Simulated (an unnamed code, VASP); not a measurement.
## C in VASP and in the unnamed code

File INCAR:

```
SYSTEM = C
PREC = Accurate
ENCUT = 600
EDIFF = 1E-6
ISMEAR = 0
SIGMA = 0.15
LREAL = .FALSE.
LASPH = .TRUE.
NELM = 120
ALGO = Normal
ISIF = 2
LWAVE = .FALSE.
LCHARG = .TRUE.
GGA = PS
IVDW = 12
LELF = .TRUE.
LVHAR = .TRUE.
NBANDS = 16
GGA_COMPAT = .FALSE.
```

KPOINTS

```
Automatic mesh
0
G
  18 12 10
  0 0 0
```

Contents of POSCAR:

```
C
1.0
   -2.4576582504      0.0000000000      0.0000000000
    0.0000000000      0.0000000000     -3.5294825081
    0.0000000000     -4.2567889574      0.0000000000
C
4
Direct
    0.5000000000      0.0000000000      0.1737142324
    0.0000000000      0.0000000000      0.6737142324
    0.0000000000      0.0000000000      0.3262857676
    0.5000000000      0.0000000000      0.8262857676
```

Input for the unnamed code:

```yaml
crystal:
  lattice:
    - [-2.4576582504, 0.0, 0.0]
    - [0.0, 0.0, -3.5294825081]
    - [0.0, -4.2567889574, 0.0]
  atoms:
    - { symbol: C, position: [0.5, 0.0, 0.1737142324] }
    - { symbol: C, position: [0.0, 0.0, 0.6737142324] }
    - { symbol: C, position: [0.0, 0.0, 0.3262857676] }
    - { symbol: C, position: [0.5, 0.0, 0.8262857676] }
basis:
  ecutwfc: 520.0
kpoints:
  mp_grid: { grid: [18, 12, 10] }
hamiltonian:
  xc: pbesol
  pseudopotentials: { kind: paw, paw: { folder: soft_1 } }
  dispersion: d3bj
scf:
  occupations: { method: gaussian, width: 0.15 }
output:
  forces: true
  stress: true
  eigenvalues: true
```

Change from the starting cell: mode 8 frozen in at +0.000 Å and mode 12 at -0.030 Å (largest displacements).

Alike in both runs: task single point; functional PBEsol; dispersion D3(BJ); k mesh 18 × 12 × 10; occupations gaussian, width 0.15 eV; no spin polarisation.

```csv
,VASP,unnamed code
version,VASP 6.6.1,unnamed code
potentials or method,"VASP PAW PBE potentials, release 64 (C)","scalar-relativistic, plane waves, PAW"
plane-wave cutoff (eV),600,520
valence electrons in the cell,16,16
```

VASP gave:

- gap on the k mesh at the Fermi level (eV): none
- pressure (GPa): 1.8
- traceless stress, the component that is largest in VASP (GPa): 7.48
- rms of the force components (eV/Å): 1.778

Question: Which values does the unnamed code return?

Answer: gap on the k mesh at the Fermi level (eV): none; pressure (GPa): 1.5; traceless stress, the component that is largest in VASP (GPa): 7.06; rms of the force components (eV/Å): 1.772.

VASP's potentials were made for PBE, not for PBEsol, and the unnamed code warns of the same on its side. Atom by atom the forces differ by 0.006 eV/Å (rms over components). A gap of «none» marks a metal or a gap that the smearing closes.

Run times:

|  | VASP | unnamed code |
| --- | --- | --- |
| wall time | not given | 14 s |
| run on | 1 core | 2 threads |
| processor | Intel Xeon Platinum 8488C (Sapphire Rapids) | Arm Neoverse N1 |
| launch command | `mpirun -np 1 vasp_std > vasp.out` | `dft run input.yaml --threads 2 --pin off --max-ram 4096MiB --backend cpu --events-out ev --progress --plain --runs-dir out` |

Each run was timed once on a host shared with other jobs, which can slow it. A run may also have computed things that aren't shown. The unnamed code was a development build.
